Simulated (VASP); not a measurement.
# PbS (Fm-3m) in VASP: elastic constants with PBE

Aim: the elastic constants of PbS with PBE.

All numbers are computed with VASP 6.6.1; they aren't measurements. Logs are shortened: lines on timing, memory, paths and dates and some standing lists are left out, and cuts for length are marked.

## 1. The cell of the first run

It takes space group Fm-3m (No. 225, cubic). The conventional cell has a = 5.931 Å, b = 5.931 Å, c = 5.931 Å, α = 90.00°, β = 90.00°, γ = 90.00°. Pb (site symmetry m-3m) has 6 S at 2.97 Å within 3.9 Å. Within 3.9 Å of S (site symmetry m-3m) lie 6 Pb at 2.97 Å.

## 2. Elastic constants, PBE

The input, INCAR:

```
SYSTEM = PbS
PREC     = Accurate       ! precision mode
ENCUT    = 600            ! plane-wave cutoff, eV
EDIFF    = 1E-8           ! SCF threshold, eV
ISMEAR   = -1             ! smearing method
SIGMA    = 0.05           ! smearing width, eV
LREAL    = .FALSE.        ! projectors in reciprocal space
LASPH    = .TRUE.         ! aspherical terms in the spheres
NELM     = 100            ! most SCF steps
ALGO     = Normal         ! electronic algorithm
ISIF     = 3              ! what is computed and relaxed
LWAVE    = .FALSE.        ! write WAVECAR
LCHARG   = .FALSE.        ! write CHGCAR
GGA      = PE             ! functional
IBRION   = 6              ! ionic algorithm
NFREE    = 2            
POTIM    = 0.015          ! step
NSW      = 1              ! ionic steps
```

The input, KPOINTS:

```
Automatic mesh
0
G
  6 6 6
  0 0 0
```

The input, POSCAR:

```
PbS
1.0
    0.0000000000      2.9657500000      2.9657500000
    2.9657500000      0.0000000000      2.9657500000
    2.9657500000      2.9657500000      0.0000000000
Pb S
1 1
Direct
    0.0000000000      0.0000000000      0.0000000000
    0.5000000000      0.5000000000      0.5000000000
```

Potentials or basis: VASP PAW PBE potentials, release 64 (Pb_d, S).

Started as:

```sh
cat potpaw_PBE.64/Pb_d/POTCAR potpaw_PBE.64/S/POTCAR > POTCAR
mpirun -np 1 vasp_std > vasp.out
```

OUTCAR:

```text
SYSTEM = PbS
   PREC = Accurate
   ENCUT = 600
   EDIFF = 1E-8
   ISMEAR = -1
   LREAL = .FALSE.
   LASPH = .TRUE.
   NELM = 100
   ISIF = 3
   GGA = PE
   IBRION = 6
   NFREE = 2
   POTIM = 0.015
   NSW = 1

 ion  position               nearest neighbor table
   1  0.000  0.000  0.000-   2 2.97   2 2.97   2 2.97   2 2.97   2 2.97   2 2.97
   2  0.500  0.500  0.500-   1 2.97   1 2.97   1 2.97   1 2.97   1 2.97   1 2.97

  LATTYP: Found a face centered cubic cell.
 ALAT       =     5.9315000000

  Lattice vectors:

 A1 = (   0.0000000000,   2.9657500000,   2.9657500000)
 A2 = (   2.9657500000,   0.0000000000,   2.9657500000)
 A3 = (   2.9657500000,   2.9657500000,   0.0000000000)

Analysis of symmetry for initial positions (statically):
=====================================================================
 Subroutine PRICEL returns:
 Original cell was already a primitive cell.

 Routine SETGRP: Setting up the symmetry group for a
 face centered cubic supercell.

 Subroutine GETGRP returns: Found 48 space group operations
 (whereof 48 operations were pure point group operations)
 out of a pool of 48 trial point group operations.

The static configuration has the point symmetry O_h .

Analysis of symmetry for dynamics (positions and initial velocities):
=====================================================================
 Subroutine PRICEL returns:
 Original cell was already a primitive cell.

 Routine SETGRP: Setting up the symmetry group for a
 face centered cubic supercell.

 Subroutine GETGRP returns: Found 48 space group operations
 (whereof 48 operations were pure point group operations)
 out of a pool of 48 trial point group operations.

The dynamic configuration has the point symmetry O_h .

 Subroutine INISYM returns: Found 48 space group operations
 (whereof 48 operations are pure point group operations),
 and found     1 'primitive' translations

----------------------------------------------------------------------------------------

                                     Primitive cell

  volume of cell :      52.1715

  direct lattice vectors                    reciprocal lattice vectors
     0.000000000  2.965750000  2.965750000    -0.168591419  0.168591419  0.168591419
     2.965750000  0.000000000  2.965750000     0.168591419 -0.168591419  0.168591419
     2.965750000  2.965750000  0.000000000     0.168591419  0.168591419 -0.168591419

  length of vectors
     4.194203873  4.194203873  4.194203873     0.292008903  0.292008903  0.292008903

  position of ions in fractional coordinates (direct lattice)
     0.000000000  0.000000000  0.000000000
     0.500000000  0.500000000  0.500000000

  ion indices of the primitive-cell ions
   primitive index   ion index
                 1           1
                 2           2

----------------------------------------------------------------------------------------

 KPOINTS: Automatic mesh

Automatic generation of k-mesh.
 Grid dimensions read from file:
 generate k-points for:    6    6    6

 Generating k-lattice:

  Cartesian coordinates                     Fractional coordinates (reciprocal lattice)
    -0.028098570  0.028098570  0.028098570     0.166666667  0.000000000  0.000000000
     0.028098570 -0.028098570  0.028098570     0.000000000  0.166666667  0.000000000
     0.028098570  0.028098570 -0.028098570     0.000000000  0.000000000  0.166666667

  Length of vectors
     0.048668150  0.048668150  0.048668150

  Shift w.r.t. Gamma in fractional coordinates (k-lattice)
[... 99 lines left out ...]
  -------------------------------------------------------------------------------------
  Total        0.7090601      0.7090601      0.7090601     -0.0000000      0.0000000      0.0000000
  in kB       21.7750930     21.7750930     21.7750930     -0.0000000      0.0000000      0.0000000
  external PRESSURE =      21.7750930 kB  Pullay stress =       0.0000000 kB
[... 89 lines left out ...]
  FREE ENERGIE OF THE ION-ELECTRON SYSTEM (eV)
  ---------------------------------------------------
  free  energy   TOTEN  =        -8.7414409475 eV

  energy  without entropy=       -8.7407465311  energy(sigma->0) =       -8.74109374

[... ionic steps 4 to 14 ...]

--------------------------------------- Ionic step       15  -------------------------------------------

 number of electron      20.0000001 magnetization

------------------------ aborting loop because EDIFF is reached ----------------------------------------
[... 67 lines left out ...]
--------------------------------------- Ionic step       17  -------------------------------------------

 number of electron      20.0000002 magnetization

 Free energy of the ion-electron system (eV)
  ---------------------------------------------------
  ext. energy  EPLUGINS =         0.00000000
  ---------------------------------------------------
  free energy    TOTEN  =        -8.75788273 eV

  energy without entropy =       -8.75745696  energy(sigma->0) =       -8.75766985

 E-fermi :   6.0032     XC(G=0):  -9.6833

 val. band max:        5.8188832393   @ k =   0.5000   0.0000   0.0000
 cond. band min:       6.1874394992   @ k =   0.5000   0.0000   0.0000
 fundamental gap:      0.3685562599
 Fermi energy:         6.0031615339

 k-point     1 :       0.0000    0.0000    0.0000
  band No.  band energies     occupation
      1     -11.0012      2.00000
      2     -11.0012      2.00000
      3     -11.0012      2.00000
      4     -10.9849      2.00000
      5     -10.9849      2.00000
      6      -7.7782      2.00000
      7      -0.2149      2.00000
      8       3.6454      2.00000
      9       3.6460      2.00000
     10       3.6460      2.00000
     11      11.0331      0.00000
     12      11.0331      0.00000
     13      11.0355      0.00000
     14      12.5537      0.00000
[... 377 lines left out ...]
      1     -11.0763      2.00000
      2     -10.9910      2.00000
      3     -10.9878      2.00000
      4     -10.9678      2.00000
      5     -10.9543      2.00000
      6      -6.1923      2.00000
      7      -2.4139      2.00000
      8       1.3455      2.00000
      9       3.2222      2.00000
     10       3.8795      2.00000
     11       8.4799      0.00000
     12       9.2357      0.00000
     13      10.5730      0.00000
     14      13.0502      0.00000

 [... further k-points ...]

------------------------ aborting loop because EDIFF is reached ----------------------------------------

  FORCE on cell =-STRESS in cart. coord.  units (eV):
  Direction    XX          YY          ZZ          XY          YZ          ZX
  --------------------------------------------------------------------------------------
  -------------------------------------------------------------------------------------
  Total        0.7120970      0.7087913      0.7087913      0.0000000     -0.0000000     -0.0000000
  in kB       21.8683549     21.7668388     21.7668388      0.0000000     -0.0000000     -0.0000000
  external PRESSURE =      21.8006775 kB  Pullay stress =       0.0000000 kB
[... 17 lines left out ...]
  FREE ENERGIE OF THE ION-ELECTRON SYSTEM (eV)
  ---------------------------------------------------
  free  energy   TOTEN  =        -8.7578827334 eV

  energy  without entropy=       -8.7574569616  energy(sigma->0) =       -8.75766985

 INTERNAL STRAIN TENSORS FROM STRAINED CELLS
 ============================================

 INTERNAL STRAIN TENSOR FOR ION    1 for displacements in x,y,z  (eV/Angst):
          X           Y           Z          XY          YZ          ZX
  --------------------------------------------------------------------------------
  x     0.00000     0.00000     0.00000     0.00000    -0.00000     0.00000
  y     0.00000     0.00000    -0.00000     0.00000    -0.00000     0.00000
  z     0.00000    -0.00000     0.00000     0.00000     0.00000     0.00000

 INTERNAL STRAIN TENSORS FROM DISPLACED ATOMS
 ============================================

 INTERNAL STRAIN TENSOR FOR ION    1 for displacements in x,y,z  (eV/Angst):
          X           Y           Z          XY          YZ          ZX
  --------------------------------------------------------------------------------
  x     0.00000     0.00000     0.00000     0.00000     0.00000     0.00000
  y     0.00000     0.00000     0.00000     0.00000     0.00000     0.00000
  z     0.00000     0.00000     0.00000     0.00000     0.00000     0.00000

 INTERNAL STRAIN TENSOR FOR ION    2 for displacements in x,y,z  (eV/Angst):
          X           Y           Z          XY          YZ          ZX
  --------------------------------------------------------------------------------
  x     0.00000     0.00000     0.00000     0.00000     0.00000     0.00000
  y     0.00000     0.00000     0.00000     0.00000     0.00000     0.00000
  z     0.00000     0.00000     0.00000     0.00000     0.00000     0.00000

 Eigenvectors and eigenvalues of the dynamical matrix
 ----------------------------------------------------

   1 f  =    1.703327 THz    10.702317 2PiTHz   56.816863 cm-1     7.044390 meV
             X         Y         Z           dx          dy          dz
      0.000000  0.000000  0.000000     0.000000    0.370058    0.000000
      2.965750  2.965750  2.965750     0.000000   -0.929009    0.000000
[... 21 lines left out ...]
   6 f/i=    0.007278 THz     0.045729 2PiTHz    0.242768 cm-1     0.030099 meV
             X         Y         Z           dx          dy          dz
      0.000000  0.000000  0.000000     0.000000    0.000000    0.929009
      2.965750  2.965750  2.965750     0.000000    0.000000    0.370058

--------------------------------------------------------------------------------------------------------

 ELASTIC MODULI CONTR FROM IONIC RELAXATION (kBar)
 Direction    XX          YY          ZZ          XY          YZ          ZX
 --------------------------------------------------------------------------------
 XX           0.0000      0.0000      0.0000      0.0000      0.0000      0.0000
 YY           0.0000      0.0000      0.0000      0.0000      0.0000      0.0000
 ZZ           0.0000      0.0000      0.0000      0.0000      0.0000      0.0000
 XY           0.0000      0.0000      0.0000      0.0000      0.0000      0.0000
 YZ           0.0000      0.0000      0.0000      0.0000      0.0000      0.0000
 ZX           0.0000      0.0000      0.0000      0.0000      0.0000      0.0000
 --------------------------------------------------------------------------------

 TOTAL ELASTIC MODULI (kBar)
 Direction    XX          YY          ZZ          XY          YZ          ZX
 --------------------------------------------------------------------------------
 XX        1483.1514    156.9685    156.9685     -0.0000     -0.0000     -0.0000
 YY         156.9685   1483.1514    156.9685     -0.0000     -0.0000     -0.0000
 ZZ         156.9685    156.9685   1483.1514     -0.0000      0.0000      0.0000
 XY          -0.0000     -0.0000     -0.0000    193.1840      0.0000      0.0000
 YZ          -0.0000     -0.0000      0.0000      0.0000    193.1840      0.0000
 ZX          -0.0000     -0.0000      0.0000      0.0000      0.0000    193.1840
 --------------------------------------------------------------------------------
```

Run time: 6.4 min. Hardware: 1 thread of AMD EPYC 9R45 (Zen 5), shared host; peak memory 0.25 GiB.

What came out:

| Quantity | Value |
| --- | --- |
| Elastic constants C11, C12, C44 | 150, 18, 19 GPa |
| Voigt bulk modulus | 62 GPa |
| Highest phonon frequency at Γ, LO-TO splitting left out | 57 cm⁻¹ |

Phonon frequencies in cm⁻¹ (negative: imaginary):
```csv
q point,frequencies
"(0.000, 0.000, 0.000)",0 0 0 57 57 57
```

Elastic tensor in Voigt notation (GPa, in the Cartesian axes of the cell as first typed):
```
150  18  18   0   0   0
 18 150  18   0   0   0
 18  18 150   0   0   0
  0   0   0  19   0   0
  0   0   0   0  19   0
  0   0   0   0   0  19
```

Clamped-ion elastic tensor (GPa):
```
150  18  18   0   0   0
 18 150  18   0   0   0
 18  18 150   0   0   0
  0   0   0  19   0   0
  0   0   0   0  19   0
  0   0   0   0   0  19
```

Note on the elastic constants: the cell is under a pressure of 2.2 GPa, the mean of the first three numbers on the first "in kB" line of OUTCAR. VASP's IBRION = 6 tables leave the pressure out of the nine constants of the upper-left block (C11, C12, …, C33). This is a convention, and it matters only for a stressed cell: the moduli and the test of stability need the slopes of stress against strain, which include it. So 2.2 GPa was added to those nine, and the others, such as C44, are unchanged. That makes C11 150 GPa in place of 148, and the Voigt bulk modulus 62 GPa in place of 60. The table in the OUTCAR excerpt is as VASP printed it.

Caveat: the cell is under stress, which shifts elastic constants; spin-orbit coupling is left out, which moves the levels of the heavy elements.
